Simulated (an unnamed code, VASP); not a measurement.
## Gd in VASP and in the unnamed code

```
Gd
1.0
    -1.98366    1.98366    1.98366
     1.98366   -1.98366    1.98366
     1.98366    1.98366   -1.98366
Gd
1
Cartesian
  0.0000 0.0000 0.0000
```

Change from the starting cell: volume scaled by 0.94.

Alike in both runs: task single point; functional LDA; k mesh 9 × 9 × 9; occupations fermi-dirac, width 0.05 eV; collinear spin.

```csv
,VASP,unnamed code
version,VASP 6.6.1,unnamed code
potentials or method,"VASP PAW PBE potentials, release 64 (Gd), cutoff 520 eV","all-electron LAPW, scalar-relativistic"
```

The unnamed code gave:

- gap on the k mesh at the Fermi level (eV): none
- pressure (GPa): -2.4
- net moment per atom (μB): 7.53
- size of the moment on the site where the two differ most (μB): 7.37

Question: Which values does VASP return?

Answer: gap on the k mesh at the Fermi level (eV): none; pressure (GPa): -2.3; net moment per atom (μB): 7.45; size of the moment on the site where the two differ most (μB): 6.94.

VASP's potentials were made for PBE, not for LDA. LDA's correlation is that of Perdew and Zunger in VASP and of Perdew and Wang (1992) in the unnamed code. Site moments also hang on the region over which each program counts them. A gap of «none» marks a metal or a gap that the smearing closes. The unnamed code ran all-electron here, and VASP with PAW potentials.

Spin-orbit coupling is off throughout. Noted on the unnamed code's run: the open f shell may have settled in a state that isn't the lowest.

Cost of the runs:

- unnamed code: 5.4 s of wall time on 2 threads of an Arm Neoverse V2, started by `dft run input.yaml --threads 2 --pin off --max-ram 6144MiB --backend cpu --events-out ev --progress --plain --runs-dir out`.

Each run was timed once on a host shared with other jobs, which can slow it. A time includes anything else that the run computed. The unnamed code was a development build.
